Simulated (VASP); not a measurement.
A run of VASP 6.6.1 is set up as follows.

File INCAR:

```
ALGO     = Normal         # electronic algorithm
EDIFF    = 1E-6           # SCF threshold, eV
ENCUT    = 500            # plane-wave cutoff, eV
GGA      = PE             # functional
GGA_COMPAT= False        
ISIF     = 2              # what is computed and relaxed
ISMEAR   = 1              # smearing method
LASPH    = True           # aspherical terms in the spheres
LCHARG   = False          # write CHGCAR
LORBIT   = 11             # projections on sites
LORBMOM  = True         
LREAL    = False          # projectors in reciprocal space
LSORBIT  = True           # spin-orbit coupling
LWAVE    = False          # write WAVECAR
MAGMOM   = 0 0 0 0 0 0 0 0 0 0 0 0 0 0 0 0 0 0 # initial moments
NBANDS   = 60             # bands
NELM     = 200            # most SCF steps
PREC     = Accurate       # precision mode
SIGMA    = 0.055          # smearing width, eV
```

File KPOINTS:

```
k-points
0
Gamma
  4 4 4
```

File POSCAR:

```
InBCl4
1.0
    0.0000000000      4.0822750000      4.0822750000
    4.0822750000      0.0000000000      4.0822750000
    4.0822750000      4.0822750000      0.0000000000
Cl B In
4 1 1
Direct
    0.6250000000      0.6250000000      0.6250000000
    0.1250000000      0.6250000000      0.6250000000
    0.6250000000      0.6250000000      0.1250000000
    0.6250000000      0.1250000000      0.6250000000
    0.0000000000      0.0000000000      0.0000000000
    0.2500000000      0.2500000000      0.2500000000
```

Potentials or basis: VASP PAW PBE potentials, release 64 (Cl, B, In_d).

Run with:

```sh
$ cat potpaw_PBE.64/Cl/POTCAR potpaw_PBE.64/B/POTCAR potpaw_PBE.64/In_d/POTCAR > POTCAR
$ mpirun -np 1 vasp_ncl > vasp.out
```

Question: Predict the pressure.

Answer: 3.0 GPa.

Question: What does it give for the net moment?

Answer: 0.00 μB per cell.

Moments on the atoms (μB; x, y, z):
```
Cl  0.00 0.00 0.00
Cl  0.00 0.00 0.00
Cl  0.00 0.00 0.00
Cl  0.00 0.00 0.00
B   0.00 0.00 0.00
In  0.00 0.00 0.00
```

Caveat: the cell stands under pressure.

Timing: the PBE single point with spin-orbit coupling behind this (6 atoms in its input) took 4.7 min of wall time on one MPI rank of Intel Xeon (Emerald Rapids). The host was shared with other jobs, which can slow a run.
